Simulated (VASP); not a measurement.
# V2O3 (R-3c) in VASP: single point with PBE

Aim: the single point of V2O3 with PBE.

Everything below comes from runs of VASP 6.6.1. Logs are shortened: lines on timing, memory, paths and dates and some standing lists are left out, and cuts for length are marked.

## (1) The cell of the first run

Symmetry: R-3c, No. 167, trigonal system. The conventional cell has a = 4.852 Å, b = 4.852 Å, c = 14.312 Å, α = 90.00°, β = 90.00°, γ = 120.00°. V (site symmetry 3) has 6 O at 1.97 to 2.04 Å and 1 V at 2.58 Å within 2.6 Å. Within 2.6 Å of O (site symmetry 2) lie 4 V at 1.97 to 2.04 Å.

## (2) Single point, PBE, collinear spin, ferromagnetic start

Input file INCAR:

```
PREC = Accurate
ENCUT = 600
EDIFF = 1E-6
ISMEAR = 0
SIGMA = 0.05
LREAL = F
LASPH = T
NELM = 200
ALGO = Normal
ISIF = 2
LWAVE = F
LCHARG = F
ISPIN = 2
MAGMOM = 2 2 2 2 0 0 0 0 0 0
LORBIT = 11
LMAXMIX = 4
GGA = PE
NBANDS = 59
GGA_COMPAT = F
```

Input file KPOINTS:

```
Automatic mesh
0
Gamma
  6 6 6
```

Input file POSCAR:

```
V2O3
1.0
    2.4259268849      1.4006095401      4.7705933068
   -2.4259268849      1.4006095401      4.7705933068
    0.0000000000     -2.8012190801      4.7705933068
V O
4 6
Direct
    0.3402853339      0.3402853339      0.3402853339
    0.1597146661      0.1597146661      0.1597146661
    0.6597146661      0.6597146661      0.6597146661
    0.8402853339      0.8402853339      0.8402853339
    0.5744492821      0.9255507179      0.2500000000
    0.2500000000      0.5744492821      0.9255507179
    0.9255507179      0.2500000000      0.5744492821
    0.4255507179      0.0744492821      0.7500000000
    0.7500000000      0.4255507179      0.0744492821
    0.0744492821      0.7500000000      0.4255507179
```

Potentials or basis: VASP PAW PBE potentials, release 64 (V_sv, O).

Run with:

```sh
> cat potpaw_PBE.64/V_sv/POTCAR potpaw_PBE.64/O/POTCAR > POTCAR
> mpirun -np 1 vasp_std > vasp.out
```

OUTCAR:

```text
PREC = Accurate
   ENCUT = 600
   EDIFF = 1E-6
   ISMEAR = 0
   LREAL = F
   LASPH = T
   NELM = 200
   ISIF = 2
   ISPIN = 2
   LORBIT = 11
   GGA = PE

 ion  position               nearest neighbor table
   1  0.340  0.340  0.340-  10 1.97   8 1.97   9 1.97   5 2.04   6 2.04   7 2.04   2 2.58   3 2.81
                             3 2.81   3 2.81
   2  0.160  0.160  0.160-   9 1.97   8 1.97  10 1.97   5 2.04   7 2.04   6 2.04   1 2.58   4 2.81
                             4 2.81   4 2.81
   3  0.660  0.660  0.660-   7 1.97   5 1.97   6 1.97   8 2.04   9 2.04  10 2.04   4 2.58   1 2.81
                             1 2.81   1 2.81
   4  0.840  0.840  0.840-   6 1.97   5 1.97   7 1.97   8 2.04  10 2.04   9 2.04   3 2.58   2 2.81
                             2 2.81   2 2.81
   5  0.574  0.926  0.250-   3 1.97   4 1.97   1 2.04   2 2.04
   6  0.250  0.574  0.926-   4 1.97   3 1.97   1 2.04   2 2.04
   7  0.926  0.250  0.574-   3 1.97   4 1.97   2 2.04   1 2.04
   8  0.426  0.074  0.750-   1 1.97   2 1.97   3 2.04   4 2.04
   9  0.750  0.426  0.074-   2 1.97   1 1.97   3 2.04   4 2.04
  10  0.074  0.750  0.426-   1 1.97   2 1.97   4 2.04   3 2.04

  LATTYP: Found a trigonal (rhomboedric) cell.
 ALAT       =     5.5322137372
 COS(alpha) =     0.6154192791

  Lattice vectors:

 A1 = (   2.4259268849,   1.4006095401,   4.7705933068)
 A2 = (  -2.4259268849,   1.4006095401,   4.7705933068)
 A3 = (   0.0000000000,  -2.8012190801,   4.7705933068)

Analysis of symmetry for initial positions (statically):
=====================================================================
 Subroutine PRICEL returns:
 Original cell was already a primitive cell.

 Routine SETGRP: Setting up the symmetry group for a
 trigonal (rhombohedral) supercell.

 Subroutine GETGRP returns: Found 12 space group operations
 (whereof  6 operations were pure point group operations)
 out of a pool of 12 trial point group operations.

The static configuration has the point symmetry S_6 .
 The point group associated with its full space group is D_3d.

Analysis of symmetry for dynamics (positions and initial velocities):
=====================================================================
 Subroutine PRICEL returns:
 Original cell was already a primitive cell.

 Routine SETGRP: Setting up the symmetry group for a
 trigonal (rhombohedral) supercell.

 Subroutine GETGRP returns: Found 12 space group operations
 (whereof  6 operations were pure point group operations)
 out of a pool of 12 trial point group operations.

The dynamic configuration has the point symmetry S_6 .
 The point group associated with its full space group is D_3d.

Analysis of structural, dynamic, and magnetic symmetry:
=====================================================================
 Subroutine PRICEL returns:
 Original cell was already a primitive cell.

 Routine SETGRP: Setting up the symmetry group for a
 trigonal (rhombohedral) supercell.

 Subroutine GETGRP returns: Found 12 space group operations
 (whereof  6 operations were pure point group operations)
 out of a pool of 12 trial point group operations.

The overall configuration has the point symmetry S_6 .
 The point group associated with its full space group is D_3d.

 Subroutine INISYM returns: Found 12 space group operations
 (whereof  6 operations are pure point group operations),
 and found     1 'primitive' translations

----------------------------------------------------------------------------------------

                                     Primitive cell

  volume of cell :      97.2565

  direct lattice vectors                    reciprocal lattice vectors
     2.425926885  1.400609540  4.770593307     0.206106789  0.118995810  0.069872511
    -2.425926885  1.400609540  4.770593307    -0.206106789  0.118995810  0.069872511
     0.000000000 -2.801219080  4.770593307     0.000000000 -0.237991620  0.069872511

  length of vectors
     5.532213737  5.532213737  5.532213737     0.248036648  0.248036648  0.248036648

  position of ions in fractional coordinates (direct lattice)
     0.340285334  0.340285334  0.340285334
     0.159714666  0.159714666  0.159714666
     0.659714666  0.659714666  0.659714666
[... 85 lines left out ...]
   ICHARG =      2    charge: 1-file 2-atom 10-const
   ISPIN  =      2    spin polarized calculation?
   LNONCOLLINEAR =      F non collinear calculations
   LSORBIT =      F    spin-orbit coupling
   LASPH  =      T    aspherical Exc in radial PAW
   ENCUT  =  600.0 eV  44.10 Ry    6.64 a.u.  11.05 11.05 11.05*2*pi/ulx,y,z
   NELM   =    200;   NELMIN=  2; NELMDL= -5     # of ELM steps
   EDIFF  = 0.1E-05   stopping-criterion for ELM
   LREAL  =      F    real-space projection
   EDIFFG = 0.1E-04   stopping-criterion for IOM
   NSW    =      0    number of steps for IOM
   IBRION =     -1    ionic relax: 0-MD 1-quasi-New 2-CG
   NFREE  =      0    steps in history (QN), initial steepest desc. (CG)
   ISIF   =      2    stress and relaxation
   ISYM   =      2    0-nonsym 1-usesym 2-fastsym
   POTIM  = 0.5000    time-step for ionic-motion
   TEBEG  =    0.0;   TEEND  =   0.0 temperature during run
   PSTRESS=    0.0 pullay stress
   NELECT =      88.0000    total number of electrons
   NUPDOWN=      -1.0000    fix difference up-down
   EMIN   =  10.00;   EMAX   =-10.00  energy-range for DOS
   EFERMI =   0.00;   METHOD = LEGACY
   ISMEAR =     0;   SIGMA  =   0.05  broadening in eV -4-tet -1-fermi 0-gaus
   EFERMI_NEDOS =   21; number of points for ismear=-14 and -15
   IALGO  =     38    algorithm
   IMIX   =      4    mixing-type and parameters
     AMIX     =   0.40;   BMIX     =  1.00
     AMIX_MAG =   1.60;   BMIX_MAG =  1.00
  volume/ion in A,a.u.               =       9.73        65.63
  Fermi-wavevector in a.u.,A,eV,Ry     =   1.583420  2.992231 34.112803  2.507220
  Thomas-Fermi vector in A             =   2.683194
   LORBIT       =     11    0 simple, 1 ext, 2 COOP (PROOUT), +10 PAW based schemes
   GGA     = PE    functional components
   LHFCALC =     F    Hartree Fock is set to
   AEXX    =    0.0000 exact exchange contribution
   IVDW    =     0    specifies the selected vdW correction
   LEPSILON=     F    determine dielectric tensor
   LRPA    =     F    only Hartree local field effects (RPA)
 spin polarized calculation
 Gauss-broadening in eV      SIGMA  =   0.05
  energy-cutoff  :      600.00
  volume of cell :       97.26
 maximum number of plane-waves:      3262
 NGX is ok and might be reduce to    48

 number of electron      88.0000011 magnetization       4.4690297

 Free energy of the ion-electron system (eV)
  ---------------------------------------------------
  ext. energy  EPLUGINS =         0.00000000
  ---------------------------------------------------
  free energy    TOTEN  =       -88.54521108 eV

  energy without entropy =      -88.54386934  energy(sigma->0) =      -88.54454021

 E-fermi :   8.3107     XC(G=0): -12.1799

 val. band max:        8.2930400457   @ k =   0.5000   0.3333   0.3333
 cond. band min:       8.3197943270   @ k =  -0.1667   0.1667   0.1667
 fundamental gap:      0.0267542813
 Fermi energy:         8.3106766728

 spin component 1

 k-point     1 :       0.0000    0.0000    0.0000
  band No.  band energies     occupation
      1     -57.4603      1.00000
      2     -57.4069      1.00000
      3     -57.4007      1.00000
      4     -57.3553      1.00000
      5     -31.5133      1.00000
      6     -31.5133      1.00000
[... 1405 lines left out ...]
     55      10.5314      0.00000
     56      10.9397      0.00000

 [... further k-points ...]

 spin component 2

 k-point     1 :       0.0000    0.0000    0.0000
  band No.  band energies     occupation
      1     -56.3890      1.00000
      2     -56.3328      1.00000
      3     -56.3281      1.00000
      4     -56.2805      1.00000
      5     -30.6231      1.00000
      6     -30.4815      1.00000
[... 1405 lines left out ...]
     55      11.1983      0.00000
     56      11.5317      0.00000

 [... further k-points ...]

 [bands above 56 left out]

------------------------ aborting loop because EDIFF is reached ----------------------------------------

  FORCE on cell =-STRESS in cart. coord.  units (eV):
  Direction    XX          YY          ZZ          XY          YZ          ZX
  --------------------------------------------------------------------------------------
  -------------------------------------------------------------------------------------
  Total        0.4177177      0.4177177      0.5214529      0.0000000      0.0000000      0.0000000
  in kB        6.8813716      6.8813716      8.5902792      0.0000000      0.0000000      0.0000000
  external PRESSURE =       7.4510075 kB  Pullay stress =       0.0000000 kB

 VOLUME and BASIS-vectors are now :
 -----------------------------------------------------------------------------
  energy-cutoff  :      600.00
  volume of cell :       97.26
      direct lattice vectors                 reciprocal lattice vectors
     2.425926885  1.400609540  4.770593307     0.206106789  0.118995810  0.069872511
    -2.425926885  1.400609540  4.770593307    -0.206106789  0.118995810  0.069872511
     0.000000000 -2.801219080  4.770593307     0.000000000 -0.237991620  0.069872511

 POSITION                                       TOTAL-FORCE (eV/Angst)
 -----------------------------------------------------------------------------------
      0.00000      0.00000      4.87009         0.000000      0.000000      0.020418
      0.00000      0.00000      2.28580         0.000000     -0.000000     -0.020418
      0.00000      0.00000      9.44169         0.000000     -0.000000     -0.020418
      0.00000      0.00000     12.02598         0.000000      0.000000      0.020418
     -0.85175      1.40061      8.34854         0.013075     -0.000000     -0.000000
     -0.78709     -1.43794      8.34854        -0.006538      0.011324     -0.000000
      1.63884      0.03733      8.34854        -0.006538     -0.011324     -0.000000
      0.85175     -1.40061      5.96324        -0.013075     -0.000000     -0.000000
      0.78709      1.43794      5.96324         0.006538     -0.011324     -0.000000
     -1.63884     -0.03733      5.96324         0.006538      0.011324     -0.000000
 -----------------------------------------------------------------------------------
    total drift:                                0.000000      0.000000      0.000000

  FREE ENERGIE OF THE ION-ELECTRON SYSTEM (eV)
  ---------------------------------------------------
  free  energy   TOTEN  =       -88.5452110783 eV

  energy  without entropy=      -88.5438693404  energy(sigma->0) =      -88.54454021

 total charge

# of ion       s       p       d       tot
------------------------------------------
    1        2.237   6.262   3.046  11.545
    2        2.237   6.262   3.046  11.545
    3        2.237   6.262   3.046  11.545
    4        2.237   6.262   3.046  11.545
    5        1.557   3.499   0.000   5.057
    6        1.557   3.499   0.000   5.057
    7        1.557   3.499   0.000   5.057
    8        1.557   3.499   0.000   5.057
    9        1.557   3.499   0.000   5.057
   10        1.557   3.499   0.000   5.057
--------------------------------------------------
tot         18.292  46.040  12.185  76.517

 magnetization (x)

# of ion       s       p       d       tot
------------------------------------------
    1        0.010   0.012   1.032   1.054
    2        0.010   0.012   1.032   1.054
    3        0.010   0.012   1.032   1.054
    4        0.010   0.012   1.032   1.054
    5       -0.001  -0.011   0.000  -0.012
    6       -0.001  -0.011   0.000  -0.012
    7       -0.001  -0.011   0.000  -0.012
    8       -0.001  -0.011   0.000  -0.012
    9       -0.001  -0.011   0.000  -0.012
   10       -0.001  -0.011   0.000  -0.012
--------------------------------------------------
tot          0.033  -0.018   4.126   4.142
```

Run time: 7.4 min. Hardware: 1 thread of Intel Xeon 6975P-C (Granite Rapids), shared host; peak memory 0.6 GiB.

Results:

- Free energy: -88.5452 eV
- Pressure: 0.7 GPa
- Largest force: 0.020 eV/Å
- Net moment: 4.47 μB per cell
- Site moments: V +1.05; O -0.01 μB
- Valence electrons inside the program's atomic spheres: V 11.54; O 5.06

Forces in eV/Å, atoms in the order of the input:
```
V    0.000  0.000  0.020
V    0.000  0.000 -0.020
V    0.000  0.000 -0.020
V    0.000  0.000  0.020
O    0.013  0.000  0.000
O   -0.007  0.011  0.000
O   -0.007 -0.011  0.000
O   -0.013  0.000  0.000
O    0.007 -0.011  0.000
O    0.007  0.011  0.000
```

Stress tensor (GPa, compression positive):
```
0.69 0.00 0.00
0.00 0.69 0.00
0.00 0.00 0.86
```

Caveat: semilocal functionals often make such compounds metallic where correlation or magnetic order opens a gap, which also shifts bond lengths. With open d or f shells a metallic result of PBE can be an artefact of self-interaction; +U or a hybrid may open a gap.
